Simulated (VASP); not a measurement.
# Li3ZrO (P-3m1) in VASP: a series of runs

Li3ZrO is run at these levels: PBE; tasks: relaxation of cell and atoms.

Everything below comes from runs of VASP 6.6.1. Logs are shortened: lines on timing, memory, paths and dates and some standing lists are left out, and cuts for length are marked.

**1. The cell of the first run**

Symmetry: P-3m1, No. 164, trigonal system. Conventional cell: a = 3.181 Å, b = 3.181 Å, c = 19.752 Å, α = 90.00°, β = 90.00°, γ = 120.00°. Within 2.7 Å of Li (site symmetry 3m) lie 3 O at 2.07 Å. Within 3.9 Å of Li (site symmetry 3m) lie 12 Li at 2.99 to 3.35 Å. Within 3.8 Å of Li (site symmetry 3m) lie 12 Li at 2.91 to 3.18 Å. Zr (site symmetry 3m) has 3 O at 2.30 Å and 3 Li at 2.98 Å and 9 Zr at 3.10 to 3.18 Å within 3.2 Å. Within 2.7 Å of O (site symmetry 3m) lie 3 Li at 2.07 Å and 3 Zr at 2.30 Å.

**2. Relaxation of cell and atoms, PBE**

Input file INCAR:

```
SYSTEM = Li3ZrO
ALGO = Normal ; EDIFF = 1E-7
EDIFFG = -0.01 ; ENCUT = 600
GGA = PE ; IBRION = 2
ISIF = 3 ; ISMEAR = 0
LASPH = .True. ; LCHARG = .False.
LREAL = .False. ; LWAVE = .False.
NELM = 60 ; NSW = 100
PREC = Accurate ; SIGMA = 0.1
```

Input file KPOINTS:

```
k-points
0
Gamma
  12 12 2
  0 0 0
```

Input file POSCAR:

```
Li3ZrO
1.0
    3.1808848997      0.0000000000      0.0000000000
   -1.5904424498      2.7547271296      0.0000000000
    0.0000000000      0.0000000000     19.7524997400
Li Zr O
6 2 2
Direct
    0.6666666667      0.3333333333      0.1817870388
    0.3333333333      0.6666666667      0.3237149225
    0.6666666667      0.3333333333      0.4429151713
    0.3333333333      0.6666666667      0.8182129612
    0.6666666667      0.3333333333      0.6762850775
    0.3333333333      0.6666666667      0.5570848287
    0.3333333333      0.6666666667      0.0632121100
    0.6666666667      0.3333333333      0.9367878900
    0.0000000000      0.0000000000      0.1329810882
    0.0000000000      0.0000000000      0.8670189118
```

Potentials or basis: VASP PAW PBE potentials, release 64 (Li_sv, Zr_sv, O).

Started as:

```sh
$ cat potpaw_PBE.64/Li_sv/POTCAR potpaw_PBE.64/Zr_sv/POTCAR potpaw_PBE.64/O/POTCAR > POTCAR
$ mpirun -np 1 vasp_std > vasp.out
```

OUTCAR:

```text
SYSTEM = Li3ZrO
   EDIFF = 1E-7
   EDIFFG = -0.01
   ENCUT = 600
   GGA = PE
   IBRION = 2
   ISIF = 3
   ISMEAR = 0
   LASPH = .True.
   LREAL = .False.
   NELM = 60
   NSW = 100
   PREC = Accurate

 ion  position               nearest neighbor table
   1  0.667  0.333  0.182-   9 2.07   9 2.07   9 2.07   7 2.98   7 2.98   7 2.98
   2  0.333  0.667  0.324-
   3  0.667  0.333  0.443-
   4  0.333  0.667  0.818-  10 2.07  10 2.07  10 2.07   8 2.98   8 2.98   8 2.98
   5  0.667  0.333  0.676-
   6  0.333  0.667  0.557-
   7  0.333  0.667  0.063-   9 2.30   9 2.30   9 2.30   1 2.98   1 2.98   1 2.98   8 3.10   8 3.10
                             8 3.10
   8  0.667  0.333  0.937-  10 2.30  10 2.30  10 2.30   4 2.98   4 2.98   4 2.98   7 3.10   7 3.10
                             7 3.10
   9  0.000  0.000  0.133-   1 2.07   1 2.07   1 2.07   7 2.30   7 2.30   7 2.30
  10  0.000  0.000  0.867-   4 2.07   4 2.07   4 2.07   8 2.30   8 2.30   8 2.30

  LATTYP: Found a hexagonal cell.
 ALAT       =     3.1808848997
 C/A-ratio  =     6.2097499164

  Lattice vectors:

 A1 = (   3.1808848997,   0.0000000000,   0.0000000000)
 A2 = (  -1.5904424498,   2.7547271296,   0.0000000000)
 A3 = (   0.0000000000,   0.0000000000,  19.7524997400)

Analysis of symmetry for initial positions (statically):
=====================================================================
 Subroutine PRICEL returns:
 Original cell was already a primitive cell.

 Routine SETGRP: Setting up the symmetry group for a
 hexagonal supercell.

 Subroutine GETGRP returns: Found 12 space group operations
 (whereof 12 operations were pure point group operations)
 out of a pool of 24 trial point group operations.

The static configuration has the point symmetry D_3d.

Analysis of symmetry for dynamics (positions and initial velocities):
=====================================================================
 Subroutine PRICEL returns:
 Original cell was already a primitive cell.

 Routine SETGRP: Setting up the symmetry group for a
 hexagonal supercell.

 Subroutine GETGRP returns: Found 12 space group operations
 (whereof 12 operations were pure point group operations)
 out of a pool of 24 trial point group operations.

The dynamic configuration has the point symmetry D_3d.

 Subroutine INISYM returns: Found 12 space group operations
 (whereof 12 operations are pure point group operations),
 and found     1 'primitive' translations

----------------------------------------------------------------------------------------

                                     Primitive cell

  volume of cell :     173.0807

  direct lattice vectors                    reciprocal lattice vectors
     3.180884900  0.000000000  0.000000000     0.314377927  0.181506181  0.000000000
    -1.590442450  2.754727130  0.000000000     0.000000000  0.363012361  0.000000000
     0.000000000  0.000000000 19.752499740     0.000000000  0.000000000  0.050626504

  length of vectors
     3.180884900  3.180884900 19.752499740     0.363012361  0.363012361  0.050626504

  position of ions in fractional coordinates (direct lattice)
     0.666666667  0.333333333  0.181787039
     0.333333333  0.666666667  0.323714923
     0.666666667  0.333333333  0.442915171
     0.333333333  0.666666667  0.818212961
     0.666666667  0.333333333  0.676285077
     0.333333333  0.666666667  0.557084829
     0.333333333  0.666666667  0.063212110
     0.666666667  0.333333333  0.936787890
     0.000000000  0.000000000  0.132981088
     0.000000000  0.000000000  0.867018912

  ion indices of the primitive-cell ions
   primitive index   ion index
                 1           1
                 2           2
                 3           3
                 4           4
                 5           5
                 6           6
                 7           7
                 8           8
                 9           9
                10          10

----------------------------------------------------------------------------------------

 KPOINTS: k-points

Automatic generation of k-mesh.
 Grid dimensions read from file:
 generate k-points for:   12   12    2

 Generating k-lattice:

  Cartesian coordinates                     Fractional coordinates (reciprocal lattice)
     0.026198161  0.015125515  0.000000000     0.083333333  0.000000000  0.000000000
     0.000000000  0.030251030  0.000000000     0.000000000  0.083333333  0.000000000
     0.000000000  0.000000000  0.025313252     0.000000000  0.000000000  0.500000000

  Length of vectors
     0.030251030  0.030251030  0.025313252

  Shift w.r.t. Gamma in fractional coordinates (k-lattice)
     0.000000000  0.000000000  0.000000000

 Subroutine IBZKPT returns following result:
 ===========================================

 Found     38 irreducible k-points:

 Following reciprocal coordinates:
            Coordinates               Weight
  0.000000  0.000000  0.000000      1.000000
  0.083333  0.000000  0.000000      6.000000
  0.166667  0.000000  0.000000      6.000000
  0.250000  0.000000  0.000000      6.000000
  0.333333  0.000000  0.000000      6.000000
  0.416667  0.000000  0.000000      6.000000
[... 16 lines left out ...]
  0.250000  0.000000  0.500000      6.000000
  0.333333  0.000000  0.500000      6.000000
 [... further k-points ...]
   k-points           NKPTS =     38   k-points in BZ     NKDIM =     38   number of bands    NBANDS=     33
   number of dos      NEDOS =    301   number of ions     NIONS =     10
   total plane-waves  NPLWV = 125440
   dimension x,y,z NGX =    28 NGY =   28 NGZ =  160
   dimension x,y,z NGXF=    56 NGYF=   56 NGZF=  320
   ions per type =               6   2   2
   NGX,Y,Z   is equivalent  to a cutoff of  14.63, 14.63, 13.47 a.u.
   NGXF,Y,Z  is equivalent  to a cutoff of  29.27, 29.27, 26.93 a.u.
 SYSTEM =  Li3ZrO
   PREC   = accura    normal or accurate (medium, high low for compatibility)
   ISTART =      0    job   : 0-new  1-cont  2-samecut
   ICHARG =      2    charge: 1-file 2-atom 10-const
   ISPIN  =      1    spin polarized calculation?
   LNONCOLLINEAR =      F non collinear calculations
   LSORBIT =      F    spin-orbit coupling
   LASPH  =      T    aspherical Exc in radial PAW
   ENCUT  =  600.0 eV  44.10 Ry    6.64 a.u.   6.35  6.35 39.45*2*pi/ulx,y,z
   NELM   =     60;   NELMIN=  2; NELMDL= -5     # of ELM steps
   EDIFF  = 0.1E-06   stopping-criterion for ELM
   LREAL  =      F    real-space projection
   EDIFFG = -.1E-01   stopping-criterion for IOM
   NSW    =    100    number of steps for IOM
   IBRION =      2    ionic relax: 0-MD 1-quasi-New 2-CG
   NFREE  =      1    steps in history (QN), initial steepest desc. (CG)
   ISIF   =      3    stress and relaxation
   ISYM   =      2    0-nonsym 1-usesym 2-fastsym
   POTIM  = 0.5000    time-step for ionic-motion
   TEBEG  =    0.0;   TEEND  =   0.0 temperature during run
   PSTRESS=    0.0 pullay stress
   NELECT =      54.0000    total number of electrons
   NUPDOWN=      -1.0000    fix difference up-down
   EMIN   =  10.00;   EMAX   =-10.00  energy-range for DOS
   EFERMI =   0.00;   METHOD = LEGACY
   ISMEAR =     0;   SIGMA  =   0.10  broadening in eV -4-tet -1-fermi 0-gaus
   EFERMI_NEDOS =   21; number of points for ismear=-14 and -15
   IALGO  =     38    algorithm
   IMIX   =      4    mixing-type and parameters
     AMIX     =   0.40;   BMIX     =  1.00
     AMIX_MAG =   1.60;   BMIX_MAG =  1.00
  volume/ion in A,a.u.               =      17.31       116.80
  Fermi-wavevector in a.u.,A,eV,Ry     =   1.110341  2.098241 16.774053  1.232858
  Thomas-Fermi vector in A             =   2.246892
   LORBIT       =      0    0 simple, 1 ext, 2 COOP (PROOUT), +10 PAW based schemes
   GGA     = PE    functional components
   LHFCALC =     F    Hartree Fock is set to
   AEXX    =    0.0000 exact exchange contribution
   IVDW    =     0    specifies the selected vdW correction
   LEPSILON=     F    determine dielectric tensor
   LRPA    =     F    only Hartree local field effects (RPA)
 conjugate gradient relaxation of ions
 non-spin polarized calculation
 Gauss-broadening in eV      SIGMA  =   0.10
  energy-cutoff  :      600.00
  volume of cell :      173.08
 maximum number of plane-waves:      5823
 NGX is ok and might be reduce to    28
   NGX = 13   NGY = 13   NGZ = 79

--------------------------------------- Ionic step        1  -------------------------------------------

 number of electron      53.9999997 magnetization

 Free energy of the ion-electron system (eV)
  ---------------------------------------------------
  ext. energy  EPLUGINS =         0.00000000
  ---------------------------------------------------
  free energy    TOTEN  =       -48.82702912 eV

  energy without entropy =      -48.81222392  energy(sigma->0) =      -48.81962652

------------------------ aborting loop because EDIFF is reached ----------------------------------------

  FORCE on cell =-STRESS in cart. coord.  units (eV):
  Direction    XX          YY          ZZ          XY          YZ          ZX
  --------------------------------------------------------------------------------------
  -------------------------------------------------------------------------------------
  Total       -0.3920034     -0.3920034      1.0156763     -0.0000000      0.0000000     -0.0000000
  in kB       -3.6287061     -3.6287061      9.4019360     -0.0000000      0.0000000     -0.0000000
  external PRESSURE =       0.7148413 kB  Pullay stress =       0.0000000 kB
[... 113 lines left out ...]
  FREE ENERGIE OF THE ION-ELECTRON SYSTEM (eV)
  ---------------------------------------------------
  free  energy   TOTEN  =       -48.8347777149 eV

  energy  without entropy=      -48.8200029992  energy(sigma->0) =      -48.82739036

[... ionic steps 4 to 18 ...]

--------------------------------------- Ionic step       19  -------------------------------------------

 number of electron      54.0000009 magnetization

------------------------ aborting loop because EDIFF is reached ----------------------------------------
[... 83 lines left out ...]
--------------------------------------- Ionic step       21  -------------------------------------------

 number of electron      54.0000008 magnetization

 Free energy of the ion-electron system (eV)
  ---------------------------------------------------
  ext. energy  EPLUGINS =         0.00000000
  ---------------------------------------------------
  free energy    TOTEN  =       -48.84356300 eV

  energy without entropy =      -48.82827025  energy(sigma->0) =      -48.83591663

 E-fermi :   3.3177     XC(G=0):  -8.3950

 val. band max:        3.3144085844   @ k =   0.2500   0.2500   0.5000
 cond. band min:       3.3184544281   @ k =   0.0833   0.0000   0.0000
 fundamental gap:      0.0040458437
 Fermi energy:         3.3177328282

 k-point     1 :       0.0000    0.0000    0.0000
  band No.  band energies     occupation
      1     -45.4089      2.00000
      2     -45.3128      2.00000
      3     -43.4809      2.00000
      4     -43.4808      2.00000
      5     -43.2722      2.00000
      6     -43.2618      2.00000
[... 853 lines left out ...]
     32       5.7611      0.00000
     33       6.4742      0.00000

 [... further k-points ...]
[... 5 lines left out ...]
  --------------------------------------------------------------------------------------
  -------------------------------------------------------------------------------------
  Total       -0.0187795     -0.0187795      0.0166947     -0.0000000      0.0000000      0.0000000
  in kB       -0.1706322     -0.1706322      0.1516897     -0.0000000      0.0000000      0.0000000
  external PRESSURE =      -0.0631916 kB  Pullay stress =       0.0000000 kB
[... 25 lines left out ...]
  FREE ENERGIE OF THE ION-ELECTRON SYSTEM (eV)
  ---------------------------------------------------
  free  energy   TOTEN  =       -48.8435630033 eV

  energy  without entropy=      -48.8282702493  energy(sigma->0) =      -48.83591663

 reached required accuracy - stopping structural energy minimisation
```

Wall time 47 min (1 thread of Intel Xeon Platinum 8488C (Sapphire Rapids), shared host); peak memory 0.53 GiB.

Results:

```
Free energy                           : -48.8436 eV
Relaxed volume                        : 17.63 Å³/atom
Relaxed cell                          : a = 3.168 Å, b = 3.168 Å, c = 20.286 Å, α = 90.00°, β = 90.00°, γ = 120.00°
Space group after relaxing (to 0.1 Å) : P-3m1 (No. 164)
Energy gained by relaxing             : 1.7 meV/atom
Ionic steps                           : 21
Pressure after relaxing               : 0.0 GPa
Largest force after relaxing          : 0.007 eV/Å
Band gap on the k mesh                : zero (bands 27 and 28 overlap by 2.67 eV)
```

Forces in eV/Å, atoms in the order of the input:
```
Li   0.000  0.000  0.007
Li   0.000  0.000 -0.005
Li   0.000  0.000 -0.001
Li   0.000  0.000 -0.007
Li   0.000  0.000  0.005
Li   0.000  0.000  0.001
Zr   0.000  0.000  0.001
Zr   0.000  0.000 -0.001
O    0.000  0.000 -0.003
O    0.000  0.000  0.003
```

The path:
```tsv
step	energy change (eV)	largest force (eV/Å)	pressure (GPa)	volume (Å³)
1	0.0000	0.0696	0.07	173.08
2	-0.0054	0.0596	0.02	173.27
3	-0.0077	0.0932	-0.06	173.53
4	-0.0078	0.0852	-0.05	173.50
5	-0.0089	0.0515	0.02	173.39
6	-0.0091	0.0608	0.07	173.30
7	-0.0100	0.0508	0.10	173.37
8	-0.0118	0.0320	0.21	173.57
9	-0.0119	0.0918	0.43	173.97
10	-0.0125	0.0478	0.32	173.78
11	-0.0132	0.0351	0.22	174.17
12	-0.0140	0.0365	-0.04	175.23
13	-0.0142	0.0352	-0.03	175.27
14	-0.0148	0.0314	-0.03	175.39
15	-0.0156	0.0240	-0.02	175.62
16	-0.0160	0.0416	0.01	176.09
17	-0.0160	0.0357	0.00	175.95
18	-0.0164	0.0241	0.05	176.08
19	-0.0164	0.0309	0.06	176.11
20	-0.0164	0.0380	-0.08	176.59
21	-0.0165	0.0075	-0.01	176.33
```

Final structure:
```
Li Zr O
1.0
     3.16815    0.00000    0.00000
    -1.58408    2.74370    0.00000
     0.00000    0.00000   20.28580
Li Zr O
6 2 2
Direct
  0.66667 0.33333 0.17781
  0.33333 0.66667 0.32157
  0.66667 0.33333 0.44083
  0.33333 0.66667 0.82219
  0.66667 0.33333 0.67843
  0.33333 0.66667 0.55917
  0.33333 0.66667 0.06192
  0.66667 0.33333 0.93808
  0.00000 0.00000 0.13045
  0.00000 0.00000 0.86955
```

Levels at points of the mesh, in eV from the Fermi level:
| k point | band 25 | band 26 | band 27 | band 28 | band 29 | band 30 |
| --- | --- | --- | --- | --- | --- | --- |
| (0.00, 0.00, 0.00) | -2.41 | -1.70 | -1.34 | -0.32 | -0.11 | 1.42 |
| (0.50, 0.00, 0.00) | -0.27 | -0.07 | 0.27 | 0.39 | 0.78 | 0.85 |
| (0.00, 0.00, 0.50) | -2.16 | -2.08 | -0.91 | -0.75 | 0.07 | 1.40 |
| (0.50, 0.00, 0.50) | -0.28 | -0.06 | 0.28 | 0.36 | 0.79 | 0.85 |

Caveat: the cutoff is under 1.25 times the usual one of these potentials, so pressure, stress and relaxed cells hold a basis-set (Pulay) error.

**3. Relaxation of cell and atoms, PBE**

This run uses another cell than the first one, of 17.71 Å³/atom.

Input file INCAR:

```
  ALGO = Normal
  EDIFF = 1E-7
  EDIFFG = -0.001
  ENCUT = 600
  GGA = PE
  IBRION = 2
  ISIF = 3
  ISMEAR = 0
  LASPH = True
  LCHARG = False
  LREAL = False
  LWAVE = False
  NELM = 80
  NSW = 80
  PREC = Accurate
  SIGMA = 0.1
```

Input file KPOINTS:

```
k-points
0
Gamma
  12 12 2
```

Input file POSCAR:

```
Li3ZrO
1.0
    3.1701251394      0.0000000000      0.0000000000
   -1.5850625697      2.7454089039      0.0000000000
    0.0000000000      0.0000000000     20.3478201604
Li Zr O
6 2 2
Direct
    0.6666666667      0.3333333333      0.1773361084
    0.3333333333      0.6666666667      0.3210746798
    0.6666666667      0.3333333333      0.4406506728
    0.3333333333      0.6666666667      0.8226638916
    0.6666666667      0.3333333333      0.6789253202
    0.3333333333      0.6666666667      0.5593493272
    0.3333333333      0.6666666667      0.0617560139
    0.6666666667      0.3333333333      0.9382439861
    0.0000000000      0.0000000000      0.1298533907
    0.0000000000      0.0000000000      0.8701466093
```

Potentials or basis: VASP PAW PBE potentials, release 64 (Li_sv, Zr_sv, O).

Started as:

```sh
$ cat potpaw_PBE.64/Li_sv/POTCAR potpaw_PBE.64/Zr_sv/POTCAR potpaw_PBE.64/O/POTCAR > POTCAR
$ mpirun -np 1 vasp_std > vasp.out
```

Run time: 56 min. Hardware: 1 thread of Intel Xeon Platinum 8488C (Sapphire Rapids), shared host; peak memory 0.55 GiB.

Results (log left out):

| Property | Result |
| --- | --- |
| Free energy | -48.8482 eV |
| Relaxed volume | 17.62 Å³/atom |
| Relaxed cell | a = 3.168 Å, b = 3.168 Å, c = 20.276 Å, α = 90.00°, β = 90.00°, γ = 120.00° |
| Space group after relaxing (to 0.1 Å) | P-3m1 (No. 164) |
| Energy gained by relaxing | 0.0 meV/atom |
| Ionic steps | 30 |
| Pressure after relaxing | 0.0 GPa |
| Band gap on the k mesh | zero (bands 27 and 28 overlap by 2.68 eV) |

Step by step:
```
step  energy change (eV)  largest force (eV/Å)  pressure (GPa)  volume (Å³)
   1              0.0000                0.0266           -0.09       177.09
   2             -0.0002                0.0170           -0.02       176.84
   3             -0.0002                0.0175            0.00       176.78
   4             -0.0002                0.0129            0.01       176.72
   5             -0.0002                0.0099            0.03       176.60
   6             -0.0003                0.0092            0.00       176.63
   7             -0.0003                0.0087           -0.03       176.65
   8             -0.0003                0.0094           -0.03       176.60
   9             -0.0004                0.0112           -0.02       176.46
  10             -0.0003                0.0149           -0.01       176.18
  11             -0.0004                0.0124           -0.02       176.37
  12             -0.0004                0.0095            0.02       176.25
  13             -0.0004                0.0083            0.03       176.19
  14             -0.0004                0.0031            0.01       176.22
  15             -0.0004                0.0046            0.01       176.23
  16             -0.0004                0.0049            0.01       176.23
  17             -0.0004                0.0022            0.00       176.26
  18             -0.0004                0.0022            0.00       176.26
  19             -0.0004                0.0020            0.00       176.25
  20             -0.0004                0.0022            0.00       176.24
  21             -0.0004                0.0026            0.00       176.23
  22             -0.0004                0.0020            0.00       176.22
  23             -0.0004                0.0024            0.00       176.22
  24             -0.0004                0.0039            0.00       176.21
  25             -0.0004                0.0033            0.00       176.21
  26             -0.0004                0.0013            0.00       176.19
  27             -0.0004                0.0028            0.00       176.16
  28             -0.0004                0.0012            0.00       176.17
  29             -0.0004                0.0011            0.00       176.18
  30             -0.0004                0.0009            0.00       176.18
```

Final structure:
```
Li Zr O
1.0
     3.16751    0.00000    0.00000
    -1.58376    2.74315    0.00000
     0.00000    0.00000   20.27647
Li Zr O
6 2 2
Direct
  0.66667 0.33333 0.17797
  0.33333 0.66667 0.32122
  0.66667 0.33333 0.44068
  0.33333 0.66667 0.82203
  0.66667 0.33333 0.67878
  0.33333 0.66667 0.55932
  0.33333 0.66667 0.06196
  0.66667 0.33333 0.93804
  0.00000 0.00000 0.13049
  0.00000 0.00000 0.86951
```

Levels at points of the mesh, in eV from the Fermi level:
```tsv
k point	band 24	band 25	band 26	band 27	band 28	band 29	band 30	band 31
(0.00, 0.00, 0.00)	-2.85	-2.41	-1.70	-1.34	-0.32	-0.12	1.42	1.50
(0.50, 0.00, 0.00)	-0.43	-0.27	-0.07	0.27	0.39	0.78	0.86	2.39
(0.00, 0.00, 0.50)	-2.90	-2.16	-2.08	-0.91	-0.75	0.07	1.40	1.50
(0.50, 0.00, 0.50)	-0.43	-0.27	-0.06	0.28	0.37	0.79	0.85	2.40
```

Caveat: the cutoff is under 1.25 times the usual one of these potentials, so pressure, stress and relaxed cells hold a basis-set (Pulay) error.
